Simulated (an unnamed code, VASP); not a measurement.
Two plane-wave programs on HfN

```
Hf N
1.0
     0.00000   -2.23398   -2.23398
     0.00000    2.23398   -2.23398
     4.46795    0.00000    0.00000
Hf N
2 2
Cartesian
  2.2340 -0.0229 -2.2340
  0.0000 0.0229 0.0000
  0.0000 -0.0317 -2.2340
  2.2340 0.0317 0.0000
```

Change from the starting cell: mode 4 frozen in at -0.021 Å and mode 11 at -0.043 Å (largest displacements).

Alike in both runs: task single point; functional LDA; k mesh 14 × 14 × 10; occupations gaussian, width 0.15 eV; no spin polarisation.

|  | VASP | unnamed code |
| --- | --- | --- |
| version | VASP 6.6.1 | unnamed code |
| potentials or method | VASP PAW LDA potentials, release 64 (Hf_pv, N), cutoff 520 eV | scalar-relativistic, plane waves, PAW |
| valence electrons in the cell | 30 | 62 |

|  | VASP | unnamed code | unnamed code less VASP |
| --- | --- | --- | --- |
| gap on the k mesh at the Fermi level (eV) | none | none | - |
| pressure (GPa) | -0.7 | 0.5 | +1.19 |
| traceless stress, the component that is largest in VASP (GPa) | 1.10 | 1.10 | +0.002 |
| rms of the force components (eV/Å) | 0.360 | 0.360 | +0.0004 |

LDA's correlation is that of Perdew and Zunger in VASP and of Perdew and Wang (1992) in the unnamed code. Atom by atom the forces differ by 0.000 eV/Å (rms over components). A gap of «none» marks a metal or a gap that the smearing closes. VASP's potentials hold 30 valence electrons a cell and the unnamed code's 62, so a difference there can come from the potentials and not from the codes.

Spin-orbit coupling is off throughout.

How long it took:

- unnamed code: 38 s of wall time on 2 threads of an Arm Neoverse N1, started by `dft run input.yaml --threads 2 --pin off --max-ram 4096MiB --backend cpu --events-out ev --progress --plain --runs-dir out`.

Each run was timed once on a host shared with other jobs, which can slow it. A time includes anything else that the run computed. The unnamed code was a development build.
